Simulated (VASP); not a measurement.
# HfOF2 (P-3m1) in VASP: single point with PBE

Aim: the single point of HfOF2 with PBE.

Everything below comes from runs of VASP 6.6.1. Logs are shortened: lines on timing, memory, paths and dates and some standing lists are left out, and cuts for length are marked.

## (1) The cell of the first run

It takes space group P-3m1 (No. 164, trigonal). The conventional cell has a = 3.929 Å, b = 3.929 Å, c = 3.956 Å, α = 90.00°, β = 90.00°, γ = 120.00°. Within 2.6 Å of Hf (site symmetry -3m) lie 2 O at 1.98 Å and 6 F at 2.27 Å. O (site symmetry -3m) has 2 Hf at 1.98 Å within 2.6 Å. Within 3.1 Å of F (site symmetry 3m) lie 3 Hf at 2.27 Å and 3 F at 2.27 Å and 6 O at 2.98 to 3.04 Å.

The cell was generated, and may not be a known phase.

## (2) Single point, PBE

The input, INCAR:

```
  PREC = Accurate
  ENCUT = 600
  EDIFF = 1E-6
  ISMEAR = 0
  SIGMA = 0.1
  LREAL = F
  LASPH = T
  NELM = 120
  ALGO = Normal
  ISIF = 2
  LWAVE = F
  LCHARG = T
  GGA = PE
  LELF = T
  LVHAR = T
  NBANDS = 23
  GGA_COMPAT = F
```

The input, KPOINTS:

```
Automatic mesh
0
Gamma
  6 6 4
```

The input, POSCAR:

```
HfOF2
1.0
    3.9293571524      0.0000000037      0.0000000000
   -1.9646785794      3.4029231127      0.0000000000
    0.0000000000      0.0000000000      3.9558398540
Hf O F
1 1 2
Direct
    0.0000000000      0.0000000000      0.0000000000
    0.0000000000      0.0000000000      0.5000000000
    0.3333333333      0.6666666667      0.0130043834
    0.6666666667      0.3333333333      0.9869956166
```

Potentials or basis: VASP PAW PBE potentials, release 64 (Hf_pv, O, F).

Command:

```console
$ cat potpaw_PBE.64/Hf_pv/POTCAR potpaw_PBE.64/O/POTCAR potpaw_PBE.64/F/POTCAR > POTCAR
$ mpirun -np 1 vasp_std > vasp.out
```

OUTCAR:

```text
PREC = Accurate
   ENCUT = 600
   EDIFF = 1E-6
   ISMEAR = 0
   LREAL = F
   LASPH = T
   NELM = 120
   ISIF = 2
   GGA = PE

 ion  position               nearest neighbor table
   1  0.000  0.000  0.000-   2 1.98   2 1.98   4 2.27   3 2.27   4 2.27   3 2.27   4 2.27   3 2.27

   2  0.000  0.000  0.500-   1 1.98   1 1.98
   3  0.333  0.667  0.013-   1 2.27   1 2.27   1 2.27
   4  0.667  0.333  0.987-   1 2.27   1 2.27   1 2.27

  LATTYP: Found a hexagonal cell.
 ALAT       =     3.9293571524
 C/A-ratio  =     1.0067397034

  Lattice vectors:

 A1 = (   3.9293571524,   0.0000000037,   0.0000000000)
 A2 = (  -1.9646785794,   3.4029231127,   0.0000000000)
 A3 = (   0.0000000000,   0.0000000000,   3.9558398540)

Analysis of symmetry for initial positions (statically):
=====================================================================
 Subroutine PRICEL returns:
 Original cell was already a primitive cell.

 Routine SETGRP: Setting up the symmetry group for a
 hexagonal supercell.

 Subroutine GETGRP returns: Found 12 space group operations
 (whereof 12 operations were pure point group operations)
 out of a pool of 24 trial point group operations.

The static configuration has the point symmetry D_3d.

Analysis of symmetry for dynamics (positions and initial velocities):
=====================================================================
 Subroutine PRICEL returns:
 Original cell was already a primitive cell.

 Routine SETGRP: Setting up the symmetry group for a
 hexagonal supercell.

 Subroutine GETGRP returns: Found 12 space group operations
 (whereof 12 operations were pure point group operations)
 out of a pool of 24 trial point group operations.

The dynamic configuration has the point symmetry D_3d.

 Subroutine INISYM returns: Found 12 space group operations
 (whereof 12 operations are pure point group operations),
 and found     1 'primitive' translations

----------------------------------------------------------------------------------------

                                     Primitive cell

  volume of cell :      52.8947

  direct lattice vectors                    reciprocal lattice vectors
     3.929357152  0.000000004  0.000000000     0.254494555  0.146932500  0.000000000
    -1.964678579  3.402923113  0.000000000    -0.000000000  0.293865000  0.000000000
     0.000000000  0.000000000  3.955839854     0.000000000  0.000000000  0.252790820

  length of vectors
     3.929357152  3.929357152  3.955839854     0.293865000  0.293865000  0.252790820

  position of ions in fractional coordinates (direct lattice)
     0.000000000  0.000000000  0.000000000
     0.000000000  0.000000000  0.500000000
     0.333333333  0.666666667  0.013004383
     0.666666667  0.333333333  0.986995617

  ion indices of the primitive-cell ions
   primitive index   ion index
                 1           1
                 2           2
                 3           3
                 4           4

----------------------------------------------------------------------------------------

 KPOINTS: Automatic mesh

Automatic generation of k-mesh.
 Grid dimensions read from file:
 generate k-points for:    6    6    4

 Generating k-lattice:

  Cartesian coordinates                     Fractional coordinates (reciprocal lattice)
     0.042415759  0.024488750  0.000000000     0.166666667  0.000000000  0.000000000
    -0.000000000  0.048977500  0.000000000     0.000000000  0.166666667  0.000000000
     0.000000000  0.000000000  0.063197705     0.000000000  0.000000000  0.250000000

  Length of vectors
     0.048977500  0.048977500  0.063197705

  Shift w.r.t. Gamma in fractional coordinates (k-lattice)
     0.000000000  0.000000000  0.000000000

 Subroutine IBZKPT returns following result:
 ===========================================

 Found     24 irreducible k-points:

 Following reciprocal coordinates:
            Coordinates               Weight
  0.000000  0.000000  0.000000      1.000000
  0.166667  0.000000  0.000000      6.000000
  0.333333  0.000000  0.000000      6.000000
  0.500000 -0.000000  0.000000      3.000000
  0.166667  0.166667  0.000000      6.000000
  0.333333  0.166667  0.000000     12.000000
[... 16 lines left out ...]
  0.333333  0.166667  0.500000     12.000000
  0.333333  0.333333  0.500000      2.000000
   k-points           NKPTS =     24   k-points in BZ     NKDIM =     24   number of bands    NBANDS=     23
   number of dos      NEDOS =    301   number of ions     NIONS =      4
   total plane-waves  NPLWV =  32768
   dimension x,y,z NGX =    32 NGY =   32 NGZ =   32
   dimension x,y,z NGXF=    64 NGYF=   64 NGZF=   64
   ions per type =               1   1   2
   NGX,Y,Z   is equivalent  to a cutoff of  13.54, 13.54, 13.45 a.u.
   NGXF,Y,Z  is equivalent  to a cutoff of  27.08, 27.08, 26.90 a.u.
 SYSTEM =  unknown system
   PREC   = accura    normal or accurate (medium, high low for compatibility)
   ISTART =      0    job   : 0-new  1-cont  2-samecut
   ICHARG =      2    charge: 1-file 2-atom 10-const
   ISPIN  =      1    spin polarized calculation?
   LNONCOLLINEAR =      F non collinear calculations
   LSORBIT =      F    spin-orbit coupling
   LASPH  =      T    aspherical Exc in radial PAW
   ENCUT  =  600.0 eV  44.10 Ry    6.64 a.u.   7.85  7.85  7.90*2*pi/ulx,y,z
   NELM   =    120;   NELMIN=  2; NELMDL= -5     # of ELM steps
   EDIFF  = 0.1E-05   stopping-criterion for ELM
   LREAL  =      F    real-space projection
   EDIFFG = 0.1E-04   stopping-criterion for IOM
   NSW    =      0    number of steps for IOM
   IBRION =     -1    ionic relax: 0-MD 1-quasi-New 2-CG
   NFREE  =      0    steps in history (QN), initial steepest desc. (CG)
   ISIF   =      2    stress and relaxation
   ISYM   =      2    0-nonsym 1-usesym 2-fastsym
   POTIM  = 0.5000    time-step for ionic-motion
   TEBEG  =    0.0;   TEEND  =   0.0 temperature during run
   PSTRESS=    0.0 pullay stress
   NELECT =      30.0000    total number of electrons
   NUPDOWN=      -1.0000    fix difference up-down
   EMIN   =  10.00;   EMAX   =-10.00  energy-range for DOS
   EFERMI =   0.00;   METHOD = LEGACY
   ISMEAR =     0;   SIGMA  =   0.10  broadening in eV -4-tet -1-fermi 0-gaus
   EFERMI_NEDOS =   21; number of points for ismear=-14 and -15
   IALGO  =     38    algorithm
   IMIX   =      4    mixing-type and parameters
     AMIX     =   0.40;   BMIX     =  1.00
     AMIX_MAG =   1.60;   BMIX_MAG =  1.00
  volume/ion in A,a.u.               =      13.22        89.24
  Fermi-wavevector in a.u.,A,eV,Ry     =   1.355120  2.560806 24.985067  1.836351
  Thomas-Fermi vector in A             =   2.482234
   LORBIT       =      0    0 simple, 1 ext, 2 COOP (PROOUT), +10 PAW based schemes
   GGA     = PE    functional components
   LHFCALC =     F    Hartree Fock is set to
   AEXX    =    0.0000 exact exchange contribution
   IVDW    =     0    specifies the selected vdW correction
   LEPSILON=     F    determine dielectric tensor
   LRPA    =     F    only Hartree local field effects (RPA)
 non-spin polarized calculation
 Gauss-broadening in eV      SIGMA  =   0.10
  energy-cutoff  :      600.00
  volume of cell :       52.89
 maximum number of plane-waves:      1792
 NGX is ok and might be reduce to    32
   NGX = 15   NGY = 15   NGZ = 15

 number of electron      29.9999995 magnetization

 Free energy of the ion-electron system (eV)
  ---------------------------------------------------
  ext. energy  EPLUGINS =         0.00000000
  ---------------------------------------------------
  free energy    TOTEN  =       -32.47359988 eV

  energy without entropy =      -32.47359988  energy(sigma->0) =      -32.47359988

 E-fermi :   1.1526     XC(G=0):  -9.9545

 val. band max:        0.6932243566   @ k =   0.0000   0.0000   0.0000
 cond. band min:       4.9475579325   @ k =   0.5000  -0.0000   0.0000
 fundamental gap:      4.2543335759
 Fermi energy:         1.1525899677

 k-point     1 :       0.0000    0.0000    0.0000
  band No.  band energies     occupation
      1     -29.2449      2.00000
      2     -29.2449      2.00000
      3     -28.9579      2.00000
      4     -22.9568      2.00000
      5     -21.2868      2.00000
      6     -15.2752      2.00000
[... 15 lines left out ...]
     22      14.1187      0.00000
     23      14.4872      0.00000

 k-point     2 :       0.1667    0.0000    0.0000
  band No.  band energies     occupation
      1     -29.3162      2.00000
      2     -29.2519      2.00000
      3     -28.9557      2.00000
      4     -22.7474      2.00000
      5     -21.4086      2.00000
      6     -15.2648      2.00000
[... 15 lines left out ...]
     22      14.1176      0.00000
     23      14.5309      0.00000

 k-point     3 :       0.3333    0.0000    0.0000
  band No.  band energies     occupation
      1     -29.4497      2.00000
      2     -29.2660      2.00000
      3     -28.9516      2.00000
      4     -22.3009      2.00000
      5     -21.6659      2.00000
      6     -15.2446      2.00000
[... 15 lines left out ...]
     22      12.9516      0.00000
     23      14.1347      0.00000

 k-point     4 :       0.5000   -0.0000    0.0000
  band No.  band energies     occupation
      1     -29.5125      2.00000
      2     -29.2729      2.00000
      3     -28.9495      2.00000
      4     -21.9453      2.00000
      5     -21.9193      2.00000
      6     -15.2348      2.00000
[... 15 lines left out ...]
     22      11.0644      0.00000
     23      14.1293      0.00000

 k-point     5 :       0.1667    0.1667    0.0000
  band No.  band energies     occupation
      1     -29.4028      2.00000
      2     -29.2777      2.00000
      3     -28.9526      2.00000
      4     -22.4220      2.00000
      5     -21.5913      2.00000
      6     -15.2496      2.00000
[... 434 lines left out ...]
 k-point    22 :       0.1667    0.1667    0.5000
  band No.  band energies     occupation
      1     -29.3964      2.00000
      2     -29.2719      2.00000
      3     -29.1311      2.00000
      4     -22.4119      2.00000
      5     -21.5861      2.00000
      6     -13.8114      2.00000
[... 15 lines left out ...]
     22      13.9467      0.00000
     23      14.1292      0.00000

 k-point    23 :       0.3333    0.1667    0.5000
  band No.  band energies     occupation
      1     -29.4671      2.00000
      2     -29.3085      2.00000
      3     -29.1274      2.00000
      4     -22.0383      2.00000
      5     -21.8021      2.00000
      6     -13.7906      2.00000
[... 15 lines left out ...]
     22      13.5695      0.00000
     23      13.8559      0.00000

 k-point    24 :       0.3333    0.3333    0.5000
  band No.  band energies     occupation
      1     -29.4064      2.00000
      2     -29.4064      2.00000
      3     -29.1261      2.00000
      4     -21.8874      2.00000
      5     -21.8874      2.00000
      6     -13.7838      2.00000
[... 15 lines left out ...]
     22      13.5290      0.00000
     23      13.5290      0.00000

------------------------ aborting loop because EDIFF is reached ----------------------------------------

  FORCE on cell =-STRESS in cart. coord.  units (eV):
  Direction    XX          YY          ZZ          XY          YZ          ZX
  --------------------------------------------------------------------------------------
  -------------------------------------------------------------------------------------
  Total       -0.8814796     -0.8814796     -0.9138963     -0.0000000      0.0000000      0.0000000
  in kB      -26.6999528    -26.6999528    -27.6818521     -0.0000000      0.0000000      0.0000000
  external PRESSURE =     -27.0272526 kB  Pullay stress =       0.0000000 kB

 VOLUME and BASIS-vectors are now :
 -----------------------------------------------------------------------------
  energy-cutoff  :      600.00
  volume of cell :       52.89
      direct lattice vectors                 reciprocal lattice vectors
     3.929357152  0.000000004  0.000000000     0.254494555  0.146932500  0.000000000
    -1.964678579  3.402923113  0.000000000    -0.000000000  0.293865000  0.000000000
     0.000000000  0.000000000  3.955839854     0.000000000  0.000000000  0.252790820

 POSITION                                       TOTAL-FORCE (eV/Angst)
 -----------------------------------------------------------------------------------
      0.00000      0.00000      0.00000        -0.000000      0.000000      0.000000
      0.00000      0.00000      1.97792        -0.000000      0.000000      0.000000
     -0.00000      2.26862      0.05144         0.000000     -0.000000     -0.033424
      1.96468      1.13431      3.90440        -0.000000      0.000000      0.033424
 -----------------------------------------------------------------------------------
    total drift:                               -0.000000      0.000000     -0.000000

  FREE ENERGIE OF THE ION-ELECTRON SYSTEM (eV)
  ---------------------------------------------------
  free  energy   TOTEN  =       -32.4735998785 eV

  energy  without entropy=      -32.4735998785  energy(sigma->0) =      -32.47359988
```

Run time: 47 s. Hardware: 1 thread of Intel Xeon 8481C, shared host; peak memory 0.19 GiB.

What came out:

* Free energy: -32.4736 eV
* Pressure: -2.7 GPa
* Largest force: 0.033 eV/Å
* Band gap on the k mesh: 4.25 eV (least direct gap 4.32 eV)

Forces in eV/Å, atoms in the order of the input:
```
Hf   0.000  0.000  0.000
O    0.000  0.000  0.000
F    0.000  0.000 -0.033
F    0.000  0.000  0.033
```

Stress tensor (GPa, compression positive):
```
-2.67  0.00  0.00
 0.00 -2.67  0.00
 0.00  0.00 -2.77
```

Levels at points of the mesh, in eV from the valence-band top:
```csv
k point,band 12,band 13,band 14,band 15,band 16,band 17,band 18,band 19
"(0.00, 0.00, 0.00)",-2.89,-0.09,-0.09,0.00,4.54,4.54,5.19,7.66
"(0.50, 0.00, 0.00)",-3.37,-0.72,-0.20,-0.06,4.25,4.86,4.99,6.57
"(0.00, 0.00, 0.50)",-2.99,-2.96,-1.31,-1.31,6.61,7.23,7.23,7.78
"(0.50, 0.00, 0.50)",-3.55,-3.45,-1.48,-0.85,5.04,6.59,7.08,7.48
```

Caveat: spin-orbit coupling is left out, which moves the levels of the heavy elements.
